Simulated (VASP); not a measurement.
# Si (Fd-3m) in VASP: vibrations by perturbation theory with PBE

Aim: the vibrations by perturbation theory of Si with PBE.

Everything below comes from runs of VASP 6.6.1. Logs are shortened: lines on timing, memory, paths and dates and some standing lists are left out, and cuts for length are marked.

**1. The cell of the first run**

It takes space group Fd-3m (No. 227, cubic). The conventional cell has a = 5.427 Å, b = 5.427 Å, c = 5.427 Å, α = 90.00°, β = 90.00°, γ = 90.00°. Si (site symmetry -43m) has 4 Si at 2.35 Å within 3.1 Å.

**2. Vibrations by perturbation theory, PBE**

INCAR

```
SYSTEM = Si
  ALGO = Normal
  EDIFF = 1E-8
  ENCUT = 500
  GGA = PE
  GGA_COMPAT = .FALSE.
  IBRION = 8
  ISIF = 2
  ISMEAR = 0
  LASPH = .TRUE.
  LCHARG = .FALSE.
  LEPSILON = .TRUE.
  LREAL = .FALSE.
  LWAVE = .FALSE.
  NBANDS = 11
  NELM = 120
  NSW = 1
  PREC = Accurate
  SIGMA = 0.01
```

KPOINTS

```
k-points
0
G
  8 8 8
  0 0 0
```

POSCAR

```
Si
1.0
    0.0000000000      2.7135600000      2.7135600000
    2.7135600000      0.0000000000      2.7135600000
    2.7135600000      2.7135600000      0.0000000000
Si
2
Direct
    0.7500000000      0.7500000000      0.7500000000
    0.5000000000      0.5000000000      0.5000000000
```

Potentials or basis: VASP PAW PBE potentials, release 64 (Si).

Command:

```
$ cat potpaw_PBE.64/Si/POTCAR > POTCAR
$ mpirun -np 1 vasp_std > vasp.out
```

OUTCAR:

```text
SYSTEM = Si
   EDIFF = 1E-8
   ENCUT = 500
   GGA = PE
   IBRION = 8
   ISIF = 2
   ISMEAR = 0
   LASPH = .TRUE.
   LEPSILON = .TRUE.
   LREAL = .FALSE.
   NELM = 120
   NSW = 1
   PREC = Accurate

 ion  position               nearest neighbor table
   1  0.750  0.750  0.750-   2 2.35   2 2.35   2 2.35   2 2.35
   2  0.500  0.500  0.500-   1 2.35   1 2.35   1 2.35   1 2.35

  LATTYP: Found a face centered cubic cell.
 ALAT       =     5.4271200000

  Lattice vectors:

 A1 = (   0.0000000000,   2.7135600000,   2.7135600000)
 A2 = (   2.7135600000,   0.0000000000,   2.7135600000)
 A3 = (   2.7135600000,   2.7135600000,   0.0000000000)

Analysis of symmetry for initial positions (statically):
=====================================================================
 Subroutine PRICEL returns:
 Original cell was already a primitive cell.

 Routine SETGRP: Setting up the symmetry group for a
 face centered cubic supercell.

 Subroutine GETGRP returns: Found 48 space group operations
 (whereof 24 operations were pure point group operations)
 out of a pool of 48 trial point group operations.

The static configuration has the point symmetry T_d .
 The point group associated with its full space group is O_h .

Analysis of symmetry for dynamics (positions and initial velocities):
=====================================================================
 Subroutine PRICEL returns:
 Original cell was already a primitive cell.

 Routine SETGRP: Setting up the symmetry group for a
 face centered cubic supercell.

 Subroutine GETGRP returns: Found 48 space group operations
 (whereof 24 operations were pure point group operations)
 out of a pool of 48 trial point group operations.

The dynamic configuration has the point symmetry T_d .
 The point group associated with its full space group is O_h .

 Subroutine INISYM returns: Found 48 space group operations
 (whereof 24 operations are pure point group operations),
 and found     1 'primitive' translations

----------------------------------------------------------------------------------------

                                     Primitive cell

  volume of cell :      39.9621

  direct lattice vectors                    reciprocal lattice vectors
     0.000000000  2.713560000  2.713560000    -0.184259792  0.184259792  0.184259792
     2.713560000  0.000000000  2.713560000     0.184259792 -0.184259792  0.184259792
     2.713560000  2.713560000  0.000000000     0.184259792  0.184259792 -0.184259792

  length of vectors
     3.837553354  3.837553354  3.837553354     0.319147321  0.319147321  0.319147321

  position of ions in fractional coordinates (direct lattice)
     0.750000000  0.750000000  0.750000000
     0.500000000  0.500000000  0.500000000

  ion indices of the primitive-cell ions
   primitive index   ion index
                 1           1
                 2           2

----------------------------------------------------------------------------------------

 KPOINTS: k-points
[... 488 lines left out ...]
          -0.000000    14.639985     0.000000
           0.000000    -0.000000    14.639985
 ------------------------------------------------------

 Free energy of the ion-electron system (eV)
  ---------------------------------------------------
  ---------------------------------------------------
  free energy    TOTEN  =        -1.54015788 eV

  energy without entropy =       -1.54015788

------------------------ aborting loop because EDIFF is reached ----------------------------------------

--------------------------------------- Ionic step        2  -------------------------------------------

------------------------ aborting loop because EDIFF is reached ----------------------------------------

--------------------------------------- Ionic step        3  -------------------------------------------

------------------------ aborting loop because EDIFF is reached ----------------------------------------

 PIEZOELECTRIC TENSOR FIELD DIRECTION 3  (e Angst)
 -----------------------------------------------------------------------------
     0.00260 -0.00000  0.00000           (  0.00001  0.00000  0.00000)
     0.00000  0.00260  0.00000           (  0.00000  0.00001  0.00000)
     0.00000  0.00000 -0.00881           (  0.00000  0.00000 -0.00000)

 PIEZOELECTRIC TENSOR FIELD DIRECTION 3  (C/m^2)
 -----------------------------------------------------------------------------
     0.00104 -0.00000  0.00000
     0.00000  0.00104  0.00000
     0.00000  0.00000 -0.00353

--------------------------------------- Ionic step        4  -------------------------------------------

 Free energy of the ion-electron system (eV)
  ---------------------------------------------------
  ---------------------------------------------------
  free energy    TOTEN  =        -0.01743138 eV

  energy without entropy =       -0.01743138

------------------------ aborting loop because EDIFF is reached ----------------------------------------

 INTERNAL STRAIN TENSOR  FOR ION    1  DIRECTION 1   (eV/Angst):
 -----------------------------------------------------------------------------
     0.00560  0.00000  0.00000
     0.00000 -0.00173 -9.68796
     0.00000 -9.68796 -0.00173

 MACROSCOPIC STATIC DIELECTRIC TENSOR (including local field effects in DFT)
 ------------------------------------------------------
          14.015788    -0.000000    -0.000000
           0.000000    14.015788     0.000000
           0.000000     0.000000    14.015788
 ------------------------------------------------------

 PIEZOELECTRIC TENSOR (including local field effects)  for field in x, y, z        (e  Angst)
          XX          YY          ZZ          XY          YZ          ZX
  --------------------------------------------------------------------------------
  x     0.00000     0.00000     0.00000     0.00000    -0.00000     0.00000
  y     0.00000     0.00000     0.00000     0.00000     0.00000    -0.00000
  z     0.00000     0.00000     0.00000    -0.00000     0.00000     0.00000

 PIEZOELECTRIC TENSOR (including local field effects)  for field in x, y, z        (C/m^2)
          XX          YY          ZZ          XY          YZ          ZX
  --------------------------------------------------------------------------------
  x     0.00000     0.00000     0.00000     0.00000    -0.00000     0.00000
  y     0.00000     0.00000     0.00000     0.00000     0.00000    -0.00000
  z     0.00000     0.00000     0.00000    -0.00000     0.00000     0.00000

 BORN EFFECTIVE CHARGES (including local field effects) (in |e|, cummulative output)
 ---------------------------------------------------------------------------------
 ion    1
    1    -0.00000     0.00000     0.00000
    2     0.00000    -0.00000     0.00000
    3     0.00000     0.00000    -0.00000
 ion    2
    1     0.00000    -0.00000    -0.00000
    2     0.00000     0.00000     0.00000
    3     0.00000    -0.00000     0.00000

 INTERNAL STRAIN TENSOR FOR ION    2 for displacements in x,y,z  (eV/Angst):
          X           Y           Z          XY          YZ          ZX
  --------------------------------------------------------------------------------
  x    -0.00000     0.00000     0.00000     0.00000     9.68796     0.00000
  y     0.00000     0.00000     0.00000     0.00000     0.00000     9.68796
  z     0.00000     0.00000    -0.00000     9.68796     0.00000     0.00000

 SECOND DERIVATIVES (NOT SYMMETRIZED)
 ------------------------------------
               1X          1Y          1Z          2X          2Y          2Z
  1X   -13.673142    0.000000    0.000000   13.673142    0.000000    0.000000
  1Y     0.000000  -13.673142    0.000000    0.000000   13.673142    0.000000
  1Z     0.000000    0.000000  -13.673142    0.000000    0.000000   13.673142
  2X    13.673142    0.000000    0.000000  -13.673142    0.000000    0.000000
  2Y     0.000000   13.673142    0.000000    0.000000  -13.673142    0.000000
  2Z     0.000000    0.000000   13.673142    0.000000    0.000000  -13.673142

 Eigenvectors and eigenvalues of the dynamical matrix
 ----------------------------------------------------

   1 f  =   15.426332 THz    96.926503 2PiTHz  514.567048 cm-1    63.798154 meV
             X         Y         Z           dx          dy          dz
      4.070340  4.070340  4.070340     0.000000    0.136920    0.693724
      2.713560  2.713560  2.713560     0.000000   -0.136920   -0.693724
[... 16 lines left out ...]
   5 f  =    0.000000 THz     0.000000 2PiTHz    0.000000 cm-1     0.000000 meV
             X         Y         Z           dx          dy          dz
      4.070340  4.070340  4.070340     0.707107    0.000000    0.000000
      2.713560  2.713560  2.713560     0.707107    0.000000    0.000000

   6 f/i=    0.000000 THz     0.000001 2PiTHz    0.000007 cm-1     0.000001 meV
             X         Y         Z           dx          dy          dz
      4.070340  4.070340  4.070340     0.000000    0.160644    0.688617
      2.713560  2.713560  2.713560     0.000000    0.160644    0.688617

--------------------------------------------------------------------------------------------------------

 MACROSCOPIC STATIC DIELECTRIC TENSOR IONIC CONTRIBUTION
 ------------------------------------------------------
           0.000000    -0.000000    -0.000000
          -0.000000     0.000000    -0.000000
          -0.000000    -0.000000     0.000000
 ------------------------------------------------------

 ELASTIC MODULI CONTR FROM IONIC RELAXATION (kBar)
 Direction    XX          YY          ZZ          XY          YZ          ZX
 --------------------------------------------------------------------------------
 XX          -0.0000      0.0000      0.0000      0.0000      0.0000      0.0000
 YY           0.0000     -0.0000      0.0000      0.0000      0.0000     -0.0000
 ZZ           0.0000      0.0000     -0.0000      0.0000      0.0000      0.0000
 XY           0.0000      0.0000      0.0000   -275.2066      0.0000      0.0000
 YZ           0.0000      0.0000      0.0000      0.0000   -275.2066      0.0000
 ZX           0.0000     -0.0000      0.0000      0.0000      0.0000   -275.2066
 --------------------------------------------------------------------------------

 PIEZOELECTRIC TENSOR IONIC CONTR  for field in x, y, z        (C/m^2)
          XX          YY          ZZ          XY          YZ          ZX
  --------------------------------------------------------------------------------
  x    -0.00000    -0.00000     0.00000    -0.00000     0.00000    -0.00000
  y     0.00000     0.00000     0.00000     0.00000     0.00000     0.00000
  z     0.00000    -0.00000    -0.00000     0.00000     0.00000    -0.00000
```

Run time: 3.6 min. Hardware: 1 thread of Intel Xeon (Emerald Rapids), shared host; peak memory 0.22 GiB.

What came out:

| Property | Result |
| --- | --- |
| Electronic dielectric tensor (diagonal) | 14.02 |
| Born charges (mean of the diagonal) | Si +0.00 e |
| Highest phonon frequency at Γ | 515 cm⁻¹ |

Phonon frequencies in cm⁻¹ (negative: imaginary):
| q point | frequencies |
| --- | --- |
| (0.000, 0.000, 0.000) | 0 0 0 515 515 515 |

Electronic dielectric tensor:
```
14.02  0.00  0.00
 0.00 14.02  0.00
 0.00  0.00 14.02
```

Born effective charge tensors (e):
atom 1, Si
```
0.00 0.00 0.00
0.00 0.00 0.00
0.00 0.00 0.00
```
atom 2, Si
```
0.00 0.00 0.00
0.00 0.00 0.00
0.00 0.00 0.00
```

Caveat: the cell stands under pressure or tension, which shifts response properties.
